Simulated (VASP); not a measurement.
# ZrB2 (P6/mmm) in VASP: a series of runs

The runs below take ZrB2 through single point, with PBE.

Everything below comes from runs of VASP 6.6.1. Logs are shortened: lines on timing, memory, paths and dates and some standing lists are left out, and cuts for length are marked.

### Step 1. The cell of the first run

The structure is hexagonal, space group P6/mmm (No. 191). The conventional cell has a = 3.045 Å, b = 3.045 Å, c = 3.381 Å, α = 90.00°, β = 90.00°, γ = 120.00°. Zr (site symmetry 6/mmm) has 12 B at 2.44 Å and 6 Zr at 3.05 Å within 3.2 Å. B (site symmetry -6m2) has 3 B at 1.76 Å within 2.3 Å.

### Step 2. Single point, PBE (9.05 Å³/atom)

INCAR

```
SYSTEM = ZrB2
PREC = Accurate
ENCUT = 500
EDIFF = 1E-6
ISMEAR = 0
SIGMA = 0.1
LREAL = .False.
LASPH = .True.
NELM = 120
ALGO = Normal
ISIF = 2
LWAVE = .False.
LCHARG = .False.
GGA = PE
NBANDS = 16
GGA_COMPAT = .False.
```

KPOINTS

```
regular mesh
0
Gamma
  12 12 10
  0 0 0
```

POSCAR

```
ZrB2
1.0
    3.0450130400      0.0000000000      0.0000000000
   -1.5225065200      2.6370586475      0.0000000000
    0.0000000000      0.0000000000      3.3806884286
Zr B
1 2
Direct
    0.0000000000      0.0000000000      0.5000000000
    0.3333333333      0.6666666667      0.0000000000
    0.6666666667      0.3333333333      0.0000000000
```

Potentials or basis: VASP PAW PBE potentials, release 64 (Zr_sv, B).

Run with:

```sh
$ cat potpaw_PBE.64/Zr_sv/POTCAR potpaw_PBE.64/B/POTCAR > POTCAR
$ mpirun -np 1 vasp_std > vasp.out
```

OUTCAR:

```text
SYSTEM = ZrB2
   PREC = Accurate
   ENCUT = 500
   EDIFF = 1E-6
   ISMEAR = 0
   LREAL = .False.
   LASPH = .True.
   NELM = 120
   ISIF = 2
   GGA = PE

 ion  position               nearest neighbor table
   1  0.000  0.000  0.500-   2 2.44   3 2.44   2 2.44   3 2.44   3 2.44   3 2.44   2 2.44   2 2.44
                             3 2.44   3 2.44   2 2.44   2 2.44
   2  0.333  0.667  0.000-   3 1.76   3 1.76   3 1.76   1 2.44   1 2.44   1 2.44   1 2.44   1 2.44
                             1 2.44
   3  0.667  0.333  0.000-   2 1.76   2 1.76   2 1.76   1 2.44   1 2.44   1 2.44   1 2.44   1 2.44
                             1 2.44

  LATTYP: Found a hexagonal cell.
 ALAT       =     3.0450130400
 C/A-ratio  =     1.1102377508

  Lattice vectors:

 A1 = (   3.0450130400,   0.0000000000,   0.0000000000)
 A2 = (  -1.5225065200,   2.6370586475,   0.0000000000)
 A3 = (   0.0000000000,   0.0000000000,   3.3806884286)

Analysis of symmetry for initial positions (statically):
=====================================================================
 Subroutine PRICEL returns:
 Original cell was already a primitive cell.

 Routine SETGRP: Setting up the symmetry group for a
 hexagonal supercell.

 Subroutine GETGRP returns: Found 24 space group operations
 (whereof 24 operations were pure point group operations)
 out of a pool of 24 trial point group operations.

The static configuration has the point symmetry D_6h.

Analysis of symmetry for dynamics (positions and initial velocities):
=====================================================================
 Subroutine PRICEL returns:
 Original cell was already a primitive cell.

 Routine SETGRP: Setting up the symmetry group for a
 hexagonal supercell.

 Subroutine GETGRP returns: Found 24 space group operations
 (whereof 24 operations were pure point group operations)
 out of a pool of 24 trial point group operations.

The dynamic configuration has the point symmetry D_6h.

 Subroutine INISYM returns: Found 24 space group operations
 (whereof 24 operations are pure point group operations),
 and found     1 'primitive' translations

----------------------------------------------------------------------------------------

                                     Primitive cell

  volume of cell :      27.1465

  direct lattice vectors                    reciprocal lattice vectors
     3.045013040  0.000000000  0.000000000     0.328405819  0.189605188  0.000000000
    -1.522506520  2.637058647  0.000000000     0.000000000  0.379210376  0.000000000
     0.000000000  0.000000000  3.380688429     0.000000000  0.000000000  0.295797741

  length of vectors
     3.045013040  3.045013040  3.380688429     0.379210376  0.379210376  0.295797741

  position of ions in fractional coordinates (direct lattice)
     0.000000000  0.000000000  0.500000000
     0.333333333  0.666666667  0.000000000
     0.666666667  0.333333333  0.000000000

  ion indices of the primitive-cell ions
   primitive index   ion index
                 1           1
                 2           2
                 3           3

----------------------------------------------------------------------------------------

 KPOINTS: regular mesh

Automatic generation of k-mesh.
 Grid dimensions read from file:
 generate k-points for:   12   12   10

 Generating k-lattice:

  Cartesian coordinates                     Fractional coordinates (reciprocal lattice)
     0.027367152  0.015800432  0.000000000     0.083333333  0.000000000  0.000000000
     0.000000000  0.031600865  0.000000000     0.000000000  0.083333333  0.000000000
     0.000000000  0.000000000  0.029579774     0.000000000  0.000000000  0.100000000

  Length of vectors
     0.031600865  0.031600865  0.029579774

  Shift w.r.t. Gamma in fractional coordinates (k-lattice)
     0.000000000  0.000000000  0.000000000

 Subroutine IBZKPT returns following result:
 ===========================================

 Found    114 irreducible k-points:

 Following reciprocal coordinates:
            Coordinates               Weight
  0.000000  0.000000  0.000000      1.000000
  0.083333 -0.000000  0.000000      6.000000
  0.166667 -0.000000  0.000000      6.000000
  0.250000  0.000000  0.000000      6.000000
  0.333333 -0.000000  0.000000      6.000000
  0.416667  0.000000  0.000000      6.000000
[... 16 lines left out ...]
  0.250000  0.000000  0.100000     12.000000
  0.333333 -0.000000  0.100000     12.000000
 [... further k-points ...]
   k-points           NKPTS =    114   k-points in BZ     NKDIM =    114   number of bands    NBANDS=     16
   number of dos      NEDOS =    301   number of ions     NIONS =      3
   total plane-waves  NPLWV =  16128
   dimension x,y,z NGX =    24 NGY =   24 NGZ =   28
   dimension x,y,z NGXF=    48 NGYF=   48 NGZF=   56
   ions per type =               1   2
   NGX,Y,Z   is equivalent  to a cutoff of  13.10, 13.10, 13.77 a.u.
   NGXF,Y,Z  is equivalent  to a cutoff of  26.21, 26.21, 27.54 a.u.
 SYSTEM =  ZrB2
   PREC   = accura    normal or accurate (medium, high low for compatibility)
   ISTART =      0    job   : 0-new  1-cont  2-samecut
   ICHARG =      2    charge: 1-file 2-atom 10-const
   ISPIN  =      1    spin polarized calculation?
   LNONCOLLINEAR =      F non collinear calculations
   LSORBIT =      F    spin-orbit coupling
   LASPH  =      T    aspherical Exc in radial PAW
   ENCUT  =  500.0 eV  36.75 Ry    6.06 a.u.   5.55  5.55  6.16*2*pi/ulx,y,z
   NELM   =    120;   NELMIN=  2; NELMDL= -5     # of ELM steps
   EDIFF  = 0.1E-05   stopping-criterion for ELM
   LREAL  =      F    real-space projection
   EDIFFG = 0.1E-04   stopping-criterion for IOM
   NSW    =      0    number of steps for IOM
   IBRION =     -1    ionic relax: 0-MD 1-quasi-New 2-CG
   NFREE  =      0    steps in history (QN), initial steepest desc. (CG)
   ISIF   =      2    stress and relaxation
   ISYM   =      2    0-nonsym 1-usesym 2-fastsym
   POTIM  = 0.5000    time-step for ionic-motion
   TEBEG  =    0.0;   TEEND  =   0.0 temperature during run
   PSTRESS=    0.0 pullay stress
   NELECT =      18.0000    total number of electrons
   NUPDOWN=      -1.0000    fix difference up-down
   EMIN   =  10.00;   EMAX   =-10.00  energy-range for DOS
   EFERMI =   0.00;   METHOD = LEGACY
   ISMEAR =     0;   SIGMA  =   0.10  broadening in eV -4-tet -1-fermi 0-gaus
   EFERMI_NEDOS =   21; number of points for ismear=-14 and -15
   IALGO  =     38    algorithm
   IMIX   =      4    mixing-type and parameters
     AMIX     =   0.40;   BMIX     =  1.00
     AMIX_MAG =   1.60;   BMIX_MAG =  1.00
  volume/ion in A,a.u.               =       9.05        61.06
  Fermi-wavevector in a.u.,A,eV,Ry     =   1.427560  2.697697 27.727679  2.037927
  Thomas-Fermi vector in A             =   2.547716
   LORBIT       =      0    0 simple, 1 ext, 2 COOP (PROOUT), +10 PAW based schemes
   GGA     = PE    functional components
   LHFCALC =     F    Hartree Fock is set to
   AEXX    =    0.0000 exact exchange contribution
   IVDW    =     0    specifies the selected vdW correction
   LEPSILON=     F    determine dielectric tensor
   LRPA    =     F    only Hartree local field effects (RPA)
 non-spin polarized calculation
 Gauss-broadening in eV      SIGMA  =   0.10
  energy-cutoff  :      500.00
  volume of cell :       27.15
 maximum number of plane-waves:       714
 NGX is ok and might be reduce to    24

 number of electron      18.0000000 magnetization

 Free energy of the ion-electron system (eV)
  ---------------------------------------------------
  ext. energy  EPLUGINS =         0.00000000
  ---------------------------------------------------
  free energy    TOTEN  =       -24.56589937 eV

  energy without entropy =      -24.56433642  energy(sigma->0) =      -24.56511789

 E-fermi :  12.0540     XC(G=0): -13.0397

 val. band max:       12.0344788975   @ k =   0.0833   0.0833   0.3000
 cond. band min:      12.0550027333   @ k =   0.0833  -0.0000   0.3000
 fundamental gap:      0.0205238359
 Fermi energy:        12.0539682335

 k-point     1 :       0.0000    0.0000    0.0000
  band No.  band energies     occupation
      1     -36.2758      2.00000
      2     -14.5362      2.00000
      3     -13.7724      2.00000
      4     -13.7724      2.00000
      5      -1.3188      2.00000
      6       9.0424      2.00000
[... 8 lines left out ...]
     15      17.6007      0.00000
     16      17.6007      0.00000

 k-point     2 :       0.0833   -0.0000    0.0000
  band No.  band energies     occupation
      1     -36.2631      2.00000
      2     -14.5182      2.00000
      3     -13.8760      2.00000
      4     -13.7943      2.00000
      5      -1.1604      2.00000
      6       8.6376      2.00000
[... 8 lines left out ...]
     15      18.4658      0.00000
     16      18.6957      0.00000

 k-point     3 :       0.1667   -0.0000    0.0000
  band No.  band energies     occupation
      1     -36.2282      2.00000
      2     -14.4688      2.00000
      3     -14.1502      2.00000
      4     -13.8535      2.00000
      5      -0.7114      2.00000
      6       7.6779      2.00000
[... 8 lines left out ...]
     15      19.4909      0.00000
     16      19.8595      0.00000

 k-point     4 :       0.2500    0.0000    0.0000
  band No.  band energies     occupation
      1     -36.1800      2.00000
      2     -14.5065      2.00000
      3     -14.4004      2.00000
      4     -13.9331      2.00000
      5      -0.0314      2.00000
      6       6.5219      2.00000
[... 8 lines left out ...]
     15      20.1044      0.00000
     16      21.9372      0.00000

 k-point     5 :       0.3333   -0.0000    0.0000
  band No.  band energies     occupation
      1     -36.1313      2.00000
      2     -14.8448      2.00000
      3     -14.3310      2.00000
      4     -14.0114      2.00000
      5       0.8152      2.00000
      6       5.3400      2.00000
[... 8 lines left out ...]
     15      21.4958      0.00000
     16      23.4510      0.00000

 k-point     6 :       0.4167    0.0000    0.0000
  band No.  band energies     occupation
      1     -36.0953      2.00000
      2     -15.0826      2.00000
      3     -14.2795      2.00000
      4     -14.0678      2.00000
      5       1.7581      2.00000
      6       4.2060      2.00000
[... 8 lines left out ...]
     15      22.0846      0.00000
     16      22.8949      0.00000
[... 267 lines left out ...]
 k-point    21 :       0.0833   -0.0000    0.1000
  band No.  band energies     occupation
      1     -36.2596      2.00000
      2     -14.5790      2.00000
      3     -13.8711      2.00000
      4     -13.7900      2.00000
      5      -0.9781      2.00000
      6       8.3635      2.00000
[... 8 lines left out ...]
     15      18.7779      0.00000
     16      19.1896      0.00000

 k-point    22 :       0.1667   -0.0000    0.1000
  band No.  band energies     occupation
      1     -36.2248      2.00000
      2     -14.5279      2.00000
      3     -14.1433      2.00000
      4     -13.8488      2.00000
      5      -0.5480      2.00000
      6       7.6603      2.00000
[... 8 lines left out ...]
     15      19.7808      0.00000
     16      20.3774      0.00000

 k-point    23 :       0.2500    0.0000    0.1000
  band No.  band energies     occupation
      1     -36.1767      2.00000
      2     -14.5059      2.00000
      3     -14.4484      2.00000
      4     -13.9279      2.00000
      5       0.1012      2.00000
      6       6.4367      2.00000
[... 8 lines left out ...]
     15      20.3450      0.00000
     16      22.0387      0.00000

 k-point    24 :       0.3333   -0.0000    0.1000
  band No.  band energies     occupation
      1     -36.1281      2.00000
      2     -14.8363      2.00000
      3     -14.3823      2.00000
      4     -14.0056      2.00000
      5       0.9100      2.00000
      6       5.2064      2.00000
[... 8 lines left out ...]
     15      20.9427      0.00000
     16      24.0045      0.00000

 [... further k-points ...]

------------------------ aborting loop because EDIFF is reached ----------------------------------------

  FORCE on cell =-STRESS in cart. coord.  units (eV):
  Direction    XX          YY          ZZ          XY          YZ          ZX
  --------------------------------------------------------------------------------------
  -------------------------------------------------------------------------------------
  Total        6.6593328      6.6593328      6.6944503      0.0000000     -0.0000000      0.0000000
  in kB      393.0313623    393.0313623    395.1039837      0.0000000     -0.0000000      0.0000000
  external PRESSURE =     393.7222361 kB  Pullay stress =       0.0000000 kB

 VOLUME and BASIS-vectors are now :
 -----------------------------------------------------------------------------
  energy-cutoff  :      500.00
  volume of cell :       27.15
      direct lattice vectors                 reciprocal lattice vectors
     3.045013040  0.000000000  0.000000000     0.328405819  0.189605188  0.000000000
    -1.522506520  2.637058647  0.000000000     0.000000000  0.379210376  0.000000000
     0.000000000  0.000000000  3.380688429     0.000000000  0.000000000  0.295797741

 POSITION                                       TOTAL-FORCE (eV/Angst)
 -----------------------------------------------------------------------------------
      0.00000      0.00000      1.69034        -0.000000      0.000000      0.000000
     -0.00000      1.75804      0.00000         0.000000     -0.000000      0.000000
      1.52251      0.87902      0.00000        -0.000000      0.000000      0.000000
 -----------------------------------------------------------------------------------
    total drift:                               -0.000000      0.000000     -0.000000

  FREE ENERGIE OF THE ION-ELECTRON SYSTEM (eV)
  ---------------------------------------------------
  free  energy   TOTEN  =       -24.5658993653 eV

  energy  without entropy=      -24.5643364173  energy(sigma->0) =      -24.56511789
```

Wall time 28 s (1 thread of Intel Xeon 8481C, shared host); peak memory 0.18 GiB.

Results:

```yaml
Free_energy: -24.5659 eV
Pressure: 39.4 GPa
Band_gap_on_the_k_mesh: zero (bands 9 and 10 overlap by 1.31 eV)
```

Caveat: the cell stands under pressure.

(Continued in part 2 of 2.)

The gap in the log of VASP goes by the Fermi energy; the results here count the filled bands.